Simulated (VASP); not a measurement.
# BaTe (F-43m) in VASP: a series of runs

BaTe is run at these levels: r2SCAN, HSE06; tasks: single point.

All numbers are computed with VASP 6.6.1; they aren't measurements. Logs are shortened: lines on timing, memory, paths and dates and some standing lists are left out, and cuts for length are marked.

### 1 The cell of the first run

The structure is cubic, space group F-43m (No. 216). Conventional cell: a = 7.828 Å, b = 7.828 Å, c = 7.828 Å, α = 90.00°, β = 90.00°, γ = 90.00°. Within 4.5 Å of Ba (site symmetry -43m) lie 4 Te at 3.39 Å. Within 4.5 Å of Te (site symmetry -43m) lie 4 Ba at 3.39 Å.

### 2 Single point, r2SCAN

POSCAR reads:

```
BaTe
1.0
    0.0000000000      3.9141586622      3.9141586622
    3.9141586622      0.0000000000      3.9141586622
    3.9141586622      3.9141586622      0.0000000000
Ba Te
1 1
Direct
    0.0000000000      0.0000000000      0.0000000000
    0.2500000000      0.2500000000      0.2500000000
```

INCAR.step1 reads:

```
SYSTEM = BaTe
ALGO     = Normal         ! electronic algorithm
EDIFF    = 1E-4           ! SCF threshold, eV
ENCUT    = 520            ! plane-wave cutoff, eV
GGA      = PE             ! functional
ISMEAR   = 0              ! smearing method
LASPH    = .True.         ! aspherical terms in the spheres
LCHARG   = .False.        ! write CHGCAR
LREAL    = .False.        ! projectors in reciprocal space
LWAVE    = .True.         ! write WAVECAR
NBANDS   = 15             ! bands
NELM     = 60             ! most SCF steps
PREC     = Accurate       ! precision mode
SIGMA    = 0.01           ! smearing width, eV
```

INCAR.step2 reads:

```
SYSTEM = BaTe
ALGO     = Normal         ! electronic algorithm
EDIFF    = 1E-7           ! SCF threshold, eV
ENCUT    = 520            ! plane-wave cutoff, eV
ISIF     = 2              ! what is computed and relaxed
ISMEAR   = 0              ! smearing method
ISTART   = 1            
LASPH    = .True.         ! aspherical terms in the spheres
LCHARG   = .False.        ! write CHGCAR
LMIXTAU  = .True.       
LREAL    = .False.        ! projectors in reciprocal space
LWAVE    = .False.        ! write WAVECAR
METAGGA  = R2SCAN         ! meta-GGA
NBANDS   = 15             ! bands
NELM     = 60             ! most SCF steps
PREC     = Accurate       ! precision mode
SIGMA    = 0.01           ! smearing width, eV
```

KPOINTS reads:

```
k-points
0
Gamma
  4 4 4
  0 0 0
```

Potentials or basis: VASP PAW PBE potentials, release 64 (Ba_sv, Te).

Command:

```sh
> cat potpaw_PBE.64/Ba_sv/POTCAR potpaw_PBE.64/Te/POTCAR > POTCAR
> cp INCAR.step1 INCAR
> mpirun -np 1 vasp_std > vasp.out
> cp INCAR.step2 INCAR
> mpirun -np 1 vasp_std > vasp.out
```

OUTCAR:

```text
SYSTEM = BaTe
   EDIFF = 1E-7
   ENCUT = 520
   ISIF = 2
   ISMEAR = 0
   ISTART = 1
   LASPH = .True.
   LREAL = .False.
   METAGGA = R2SCAN
   NELM = 60
   PREC = Accurate

 ion  position               nearest neighbor table
   1  0.000  0.000  0.000-   2 3.39   2 3.39   2 3.39   2 3.39
   2  0.250  0.250  0.250-   1 3.39   1 3.39   1 3.39   1 3.39

  LATTYP: Found a face centered cubic cell.
 ALAT       =     7.8283173244

  Lattice vectors:

 A1 = (   0.0000000000,   3.9141586622,   3.9141586622)
 A2 = (   3.9141586622,   0.0000000000,   3.9141586622)
 A3 = (   3.9141586622,   3.9141586622,   0.0000000000)

Analysis of symmetry for initial positions (statically):
=====================================================================
 Subroutine PRICEL returns:
 Original cell was already a primitive cell.

 Routine SETGRP: Setting up the symmetry group for a
 face centered cubic supercell.

 Subroutine GETGRP returns: Found 24 space group operations
 (whereof 24 operations were pure point group operations)
 out of a pool of 48 trial point group operations.

The static configuration has the point symmetry T_d .

Analysis of symmetry for dynamics (positions and initial velocities):
=====================================================================
 Subroutine PRICEL returns:
 Original cell was already a primitive cell.

 Routine SETGRP: Setting up the symmetry group for a
 face centered cubic supercell.

 Subroutine GETGRP returns: Found 24 space group operations
 (whereof 24 operations were pure point group operations)
 out of a pool of 48 trial point group operations.

The dynamic configuration has the point symmetry T_d .

 Subroutine INISYM returns: Found 24 space group operations
 (whereof 24 operations are pure point group operations),
 and found     1 'primitive' translations

----------------------------------------------------------------------------------------

                                     Primitive cell

  volume of cell :     119.9348

  direct lattice vectors                    reciprocal lattice vectors
     0.000000000  3.914158662  3.914158662    -0.127741373  0.127741373  0.127741373
     3.914158662  0.000000000  3.914158662     0.127741373 -0.127741373  0.127741373
     3.914158662  3.914158662  0.000000000     0.127741373  0.127741373 -0.127741373

  length of vectors
     5.535456265  5.535456265  5.535456265     0.221254548  0.221254548  0.221254548

  position of ions in fractional coordinates (direct lattice)
     0.000000000  0.000000000  0.000000000
[... 72 lines left out ...]
   NELECT =      16.0000    total number of electrons
   NUPDOWN=      -1.0000    fix difference up-down
   EMIN   =  10.00;   EMAX   =-10.00  energy-range for DOS
   EFERMI =   0.00;   METHOD = LEGACY
   ISMEAR =     0;   SIGMA  =   0.01  broadening in eV -4-tet -1-fermi 0-gaus
   EFERMI_NEDOS =   21; number of points for ismear=-14 and -15
   IALGO  =     38    algorithm
   IMIX   =      4    mixing-type and parameters
     AMIX     =   0.40;   BMIX     =  1.00
     AMIX_MAG =   1.60;   BMIX_MAG =  1.00
  volume/ion in A,a.u.               =      59.97       404.68
  Fermi-wavevector in a.u.,A,eV,Ry     =   0.836501  1.580757  9.520455  0.699734
  Thomas-Fermi vector in A             =   1.950236
   LORBIT       =      0    0 simple, 1 ext, 2 COOP (PROOUT), +10 PAW based schemes
   METAGGA = R2SCAN    functional components
   LHFCALC =     F    Hartree Fock is set to
   AEXX    =    0.0000 exact exchange contribution
   IVDW    =     0    specifies the selected vdW correction
   LEPSILON=     F    determine dielectric tensor
   LRPA    =     F    only Hartree local field effects (RPA)
 non-spin polarized calculation
 Gauss-broadening in eV      SIGMA  =   0.01
  energy-cutoff  :      520.00
  volume of cell :      119.93
 maximum number of plane-waves:      3250
 NGX is ok and might be reduce to    42

 number of electron      16.0000000 magnetization

 Free energy of the ion-electron system (eV)
  ---------------------------------------------------
  ext. energy  EPLUGINS =         0.00000000
  ---------------------------------------------------
  free energy    TOTEN  =       -55.37534800 eV

  energy without entropy =      -55.37534800  energy(sigma->0) =      -55.37534800

 E-fermi :  -0.0810     XC(G=0):  -7.0548

 val. band max:       -0.2079378249   @ k =  -0.2500   0.5000   0.2500
 cond. band min:       2.7395378804   @ k =   0.0000   0.0000   0.0000
 fundamental gap:      2.9474757053
 Fermi energy:        -0.0809719009

 k-point     1 :       0.0000    0.0000    0.0000
  band No.  band energies     occupation
      1     -27.8922      2.00000
      2     -12.6562      2.00000
      3     -12.6562      2.00000
      4     -12.6562      2.00000
      5      -9.2041      2.00000
      6      -0.6357      2.00000
      7      -0.6357      2.00000
      8      -0.6357      2.00000
      9       2.7395      0.00000
     10       4.3878      0.00000
     11       4.3878      0.00000
     12       6.3454      0.00000
     13       6.3454      0.00000
     14       6.3454      0.00000
[... 113 lines left out ...]
      2     -12.8477      2.00000
      3     -12.7064      2.00000
      4     -12.6931      2.00000
      5      -8.8246      2.00000
      6      -0.7553      2.00000
      7      -0.6921      2.00000
      8      -0.2079      2.00000
      9       2.9875      0.00000
     10       3.9854      0.00000
     11       5.0529      0.00000
     12       5.3863      0.00000
     13       6.2557      0.00000
     14       7.4606      0.00000
     15       7.6758      0.00000

------------------------ aborting loop because EDIFF is reached ----------------------------------------

  FORCE on cell =-STRESS in cart. coord.  units (eV):
  Direction    XX          YY          ZZ          XY          YZ          ZX
  --------------------------------------------------------------------------------------
  -------------------------------------------------------------------------------------
  Total        0.1316222      0.1316222      0.1316222     -0.0000000      0.0000000     -0.0000000
  in kB        1.7583062      1.7583062      1.7583062     -0.0000000      0.0000000     -0.0000000
  external PRESSURE =       1.7583062 kB  Pullay stress =       0.0000000 kB

 VOLUME and BASIS-vectors are now :
 -----------------------------------------------------------------------------
  energy-cutoff  :      520.00
  volume of cell :      119.93
      direct lattice vectors                 reciprocal lattice vectors
     0.000000000  3.914158662  3.914158662    -0.127741373  0.127741373  0.127741373
     3.914158662  0.000000000  3.914158662     0.127741373 -0.127741373  0.127741373
     3.914158662  3.914158662  0.000000000     0.127741373  0.127741373 -0.127741373

 POSITION                                       TOTAL-FORCE (eV/Angst)
 -----------------------------------------------------------------------------------
      0.00000      0.00000      0.00000         0.000000      0.000000     -0.000000
      1.95708      1.95708      1.95708        -0.000000     -0.000000      0.000000
 -----------------------------------------------------------------------------------
    total drift:                               -0.000000     -0.000000     -0.000000

  FREE ENERGIE OF THE ION-ELECTRON SYSTEM (eV)
  ---------------------------------------------------
  free  energy   TOTEN  =       -55.3753480026 eV

  energy  without entropy=      -55.3753480026  energy(sigma->0) =      -55.37534800
```

OSZICAR.step1:

```text
N       E                     dE             d eps       ncg     rms          rms(c)
DAV:   1     0.879954189139E+02    0.87995E+02   -0.59566E+03   240   0.854E+02
DAV:   2    -0.145646257915E+01   -0.89452E+02   -0.83253E+02   333   0.152E+02
DAV:   3    -0.834299794459E+01   -0.68865E+01   -0.68551E+01   340   0.457E+01
DAV:   4    -0.847490337884E+01   -0.13191E+00   -0.13177E+00   313   0.661E+00
DAV:   5    -0.847930475347E+01   -0.44014E-02   -0.44013E-02   357   0.930E-01    0.368E+00
DAV:   6    -0.811434258270E+01    0.36496E+00   -0.37881E-01   254   0.261E+00    0.248E+00
DAV:   7    -0.806831571302E+01    0.46027E-01   -0.29259E-01   282   0.239E+00    0.104E+00
DAV:   8    -0.808556696504E+01   -0.17251E-01   -0.36308E-02   261   0.114E+00    0.282E-01
DAV:   9    -0.808893449257E+01   -0.33675E-02   -0.76237E-03   268   0.466E-01    0.144E-01
DAV:  10    -0.809012424935E+01   -0.11898E-02   -0.10096E-03   275   0.176E-01    0.332E-02
DAV:  11    -0.809078654786E+01   -0.66230E-03   -0.85126E-04   268   0.127E-01    0.376E-02
DAV:  12    -0.809081079970E+01   -0.24252E-04   -0.41662E-05   284   0.315E-02
   1 F= -.80908108E+01 E0= -.80908108E+01  d E =-.622501E-49
```

Run time: 78 s. Hardware: 1 thread of Intel Xeon Platinum 8488C (Sapphire Rapids), shared host; peak memory 0.28 GiB.

What came out:

```yaml
Free_energy: -55.3753 eV
Pressure: 0.2 GPa
Band_gap_on_the_k_mesh: 2.95 eV (least direct gap 3.19 eV)
```

Caveat: the structure was generated, so it needn't be the stable form of BaTe; the PAW data sets were made with another functional, which shifts forces and pressure a little; spin-orbit coupling is left out, which moves the levels of the heavy elements. A k mesh can miss the band edges.

### 3 Single point, HSE06

POSCAR is that of step 2.

INCAR.step1 reads:

```
  ALGO = Normal
  EDIFF = 1E-5
  ENCUT = 520
  GGA = PE
  ISIF = 2
  ISMEAR = 0
  LASPH = True
  LCHARG = False
  LREAL = False
  LWAVE = True
  NBANDS = 15
  NELM = 100
  PREC = Accurate
  SIGMA = 0.01
```

INCAR.step2 reads:

```
  ALGO = Normal
  EDIFF = 1E-6
  ENCUT = 520
  GGA = PE
  HFSCREEN = 0.2079
  ISIF = 2
  ISMEAR = 0
  ISTART = 1
  LASPH = True
  LCHARG = False
  LHFCALC = True
  LREAL = False
  LWAVE = False
  NBANDS = 15
  NELM = 100
  PREC = Accurate
  PRECFOCK = Normal
  SIGMA = 0.01
```

KPOINTS reads:

```
k-points
0
Gamma
  4 4 4
```

Potentials or basis: VASP PAW PBE potentials, release 64 (Ba_sv, Te).

Command:

```sh
> cat potpaw_PBE.64/Ba_sv/POTCAR potpaw_PBE.64/Te/POTCAR > POTCAR
> cp INCAR.step1 INCAR
> mpirun -np 1 vasp_std > vasp.out
> cp INCAR.step2 INCAR
> mpirun -np 1 vasp_std > vasp.out
```

OUTCAR:

```text
EDIFF = 1E-6
   ENCUT = 520
   GGA = PE
   HFSCREEN = 0.2079
   ISIF = 2
   ISMEAR = 0
   ISTART = 1
   LASPH = True
   LHFCALC = True
   LREAL = False
   NELM = 100
   PREC = Accurate
   PRECFOCK = Normal

 ion  position               nearest neighbor table
   1  0.000  0.000  0.000-   2 3.39   2 3.39   2 3.39   2 3.39
   2  0.250  0.250  0.250-   1 3.39   1 3.39   1 3.39   1 3.39

  LATTYP: Found a face centered cubic cell.
[... 322 lines left out ...]
     14       7.4851      0.00000
     15       7.6516      0.00000

------------------------ aborting loop because EDIFF is reached ----------------------------------------

  FORCE on cell =-STRESS in cart. coord.  units (eV):
  Direction    XX          YY          ZZ          XY          YZ          ZX
  --------------------------------------------------------------------------------------
  -------------------------------------------------------------------------------------
  Total        0.0115483      0.0115483      0.0115483     -0.0000000      0.0000000      0.0000000
  in kB        0.1542704      0.1542704      0.1542704     -0.0000000      0.0000000      0.0000000
  external PRESSURE =       0.1542704 kB  Pullay stress =       0.0000000 kB

 VOLUME and BASIS-vectors are now :
 -----------------------------------------------------------------------------
  energy-cutoff  :      520.00
  volume of cell :      119.93
      direct lattice vectors                 reciprocal lattice vectors
     0.000000000  3.914158662  3.914158662    -0.127741373  0.127741373  0.127741373
     3.914158662  0.000000000  3.914158662     0.127741373 -0.127741373  0.127741373
     3.914158662  3.914158662  0.000000000     0.127741373  0.127741373 -0.127741373

 POSITION                                       TOTAL-FORCE (eV/Angst)
 -----------------------------------------------------------------------------------
      0.00000      0.00000      0.00000        -0.000000     -0.000000     -0.000000
      1.95708      1.95708      1.95708         0.000000      0.000000      0.000000
 -----------------------------------------------------------------------------------
    total drift:                               -0.000003      0.000003     -0.000003

  FREE ENERGIE OF THE ION-ELECTRON SYSTEM (eV)
  ---------------------------------------------------
  free  energy   TOTEN  =        -9.2289420195 eV

  energy  without entropy=       -9.2289420195  energy(sigma->0) =       -9.22894202
```

OUTCAR.step1:

```text
EDIFF = 1E-5
   ENCUT = 520
   GGA = PE
   ISIF = 2
   ISMEAR = 0
[... 347 lines left out ...]
 -----------------------------------------------------------------------------------
      0.00000      0.00000      0.00000        -0.000000     -0.000000     -0.000000
      1.95708      1.95708      1.95708         0.000000      0.000000      0.000000
 -----------------------------------------------------------------------------------
    total drift:                               -0.000000     -0.000000     -0.000000

  FREE ENERGIE OF THE ION-ELECTRON SYSTEM (eV)
  ---------------------------------------------------
  free  energy   TOTEN  =        -8.0908171392 eV

  energy  without entropy=       -8.0908171392  energy(sigma->0) =       -8.09081714
```

It took 6.6 min on 1 thread of Intel Xeon Platinum 8488C (Sapphire Rapids), shared host; peak memory 0.39 GiB.

Results:

```
Free energy            : -9.2289 eV
Pressure               : 0.0 GPa
Band gap on the k mesh : 3.29 eV (least direct gap 3.69 eV)
```

Levels at points of the mesh, in eV from the valence-band top:
```csv
k point,band 4,band 5,band 6,band 7,band 8,band 9,band 10,band 11,band 12,band 13
"(0.00, 0.00, 0.00)",-12.88,-9.49,-0.44,-0.44,-0.44,3.29,5.10,5.10,7.06,7.06
"(0.50, 0.00, 0.00)",-12.90,-9.17,-0.73,-0.24,-0.24,4.87,5.28,5.28,5.32,6.19
"(0.50, 0.50, 0.00)",-12.93,-9.07,-1.01,0.00,0.00,3.69,4.77,5.98,5.98,6.07
```

Caveat: the structure was generated, so it needn't be the stable form of BaTe; the PAW data sets were made with another functional, which shifts forces and pressure a little; spin-orbit coupling is left out, which moves the levels of the heavy elements.
